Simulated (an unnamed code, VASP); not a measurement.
# Two plane-wave programs on BeSe

```
Be Se
1.0
     2.58148    2.58148    0.00000
    -2.58148    2.58148    0.00000
     0.07302    0.07302    5.16297
Be Se
2 2
Cartesian
  0.0000 0.0000 0.0000
  0.0365 2.6180 2.5815
  1.3455 1.3455 3.8722
  -1.2725 1.3090 1.2907
```

Change from the starting cell: shear of c along a, cell held, atoms relaxed: +2.0 %.

Alike in both runs: task relaxation of the atoms; functional r2SCAN; k mesh 6 × 6 × 6; occupations gaussian, width 0.02 eV; no spin polarisation.

|  | VASP | unnamed code |
| --- | --- | --- |
| version | VASP 6.6.1 | unnamed code |
| potentials or method | VASP PAW PBE potentials, release 64 (Be, Se) | scalar-relativistic, plane waves, PAW |
| plane-wave cutoff (eV) | 580 | 500 |
| valence electrons in the cell | 16 | 36 |

|  | VASP | unnamed code | unnamed code less VASP |
| --- | --- | --- | --- |
| gap on the k mesh at the Fermi level, each at its own relaxed structure (eV) | 3.04 | 3.04 | +0.004 |

VASP's potentials were made for PBE, not for r2SCAN. VASP's potentials hold 16 valence electrons a cell and the unnamed code's 36, so a difference there can come from the potentials and not from the codes. The unnamed code's warnings: stress scf threshold loose.

Cost of the runs:

- unnamed code: 183 s of wall time on 1 thread (processor not recorded), started by `dft run input.yaml --threads 1 --pin off --max-ram 1331MiB --backend cpu --events-out ev --progress --plain --runs-dir out`.

Each run was timed once on a host shared with other jobs, which can slow it. The unnamed code's time covers its whole relaxation, of 3 steps. The unnamed code was a development build.
